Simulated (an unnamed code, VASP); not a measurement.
**LiCl: VASP beside the unnamed code**

```
Li Cl
1.0
     0.00000    2.57461    2.57461
     2.57461    0.00000    2.57461
     2.57461    2.57461    0.00000
Li Cl
1 1
Cartesian
  0.0000 0.0000 0.0000
  2.5746 2.5746 2.5746
```

Alike in both runs: task single point; functional HSE06; k mesh 6 × 6 × 6; occupations gaussian, width 0.02 eV; no spin polarisation.

|  | VASP | unnamed code |
| --- | --- | --- |
| version | VASP 6.6.1 | unnamed code |
| potentials or method | VASP PAW PBE potentials, release 64 (Li_sv, Cl) | scalar-relativistic, plane waves, PAW |
| plane-wave cutoff (eV) | 520 | 420 |
| valence electrons in the cell | 10 | 10 |

|  | VASP | unnamed code | unnamed code less VASP |
| --- | --- | --- | --- |
| gap on the k mesh at the Fermi level (eV) | 7.66 | 7.66 | -0.006 |
| least direct gap on the mesh (eV) | 7.66 | 7.66 | -0.006 |

The functional is the same, so the differences come from potentials, cutoffs and numerics. The unnamed code's warnings: stress exchange threshold loose, stress scf threshold loose.

Noted on VASP's run: the cutoff is under 1.25 times that of the potentials, so the pressure is a little rough.

How long it took:

- unnamed code: 116 s of wall time on 1 thread of an Arm Neoverse V1, started by `dft run input.yaml --threads 1 --pin off --max-ram 2560MiB --backend cpu --events-out ev --progress --plain --runs-dir out`.

Each time is that of a single run on a shared host, so it is rough. A time includes anything else that the run computed. The unnamed code was a development build.
